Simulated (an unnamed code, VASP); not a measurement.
# Hg3Pt in VASP and in the unnamed code

```
CELL_PARAMETERS angstrom
4.34422 0.00000 0.00000
0.00000 4.34422 0.00000
0.00000 0.00000 4.34422
ATOMIC_POSITIONS crystal
Hg 0.00200 0.50435 0.49477
Hg 0.49542 0.99793 0.49843
Hg 0.50423 0.49723 0.00820
Pt 0.99831 0.00051 0.99856
```

Alike in both runs: task single point; functional LDA; k mesh 3 × 3 × 3; no spin polarisation.

```csv
,VASP,unnamed code
version,VASP 6.6.1,unnamed code
potentials or method,"VASP PAW LDA potentials, release 64 (Hg, Pt), cutoff 500 eV","plane waves, PAW"
occupations,"methfessel-paxton of order 1, width 0.1 eV",cold
valence electrons in the cell,46,78
```

The unnamed code gave:

| Property | Result |
| --- | --- |
| rms of the force components (eV/Å) | 0.055 |

Problem. Which values does VASP return?

Solution. rms of the force components (eV/Å): 0.061.

LDA's correlation is that of Perdew and Zunger in VASP and of Perdew and Wang (1992) in the unnamed code. Atom by atom the forces differ by 0.007 eV/Å (rms over components). VASP's potentials hold 46 valence electrons a cell and the unnamed code's 78, so a difference there can come from the potentials and not from the codes.

The k mesh is coarse, so the values compare programs but aren't converged. Spin-orbit coupling is off throughout.

How long it took:

- unnamed code: 3.6 s of wall time on 1 thread of an Arm Neoverse V2.

Each time is that of a single run on a shared host, so it is rough. A run may also have computed things that aren't shown. The unnamed code was a development build. These times show the scale of the cost.
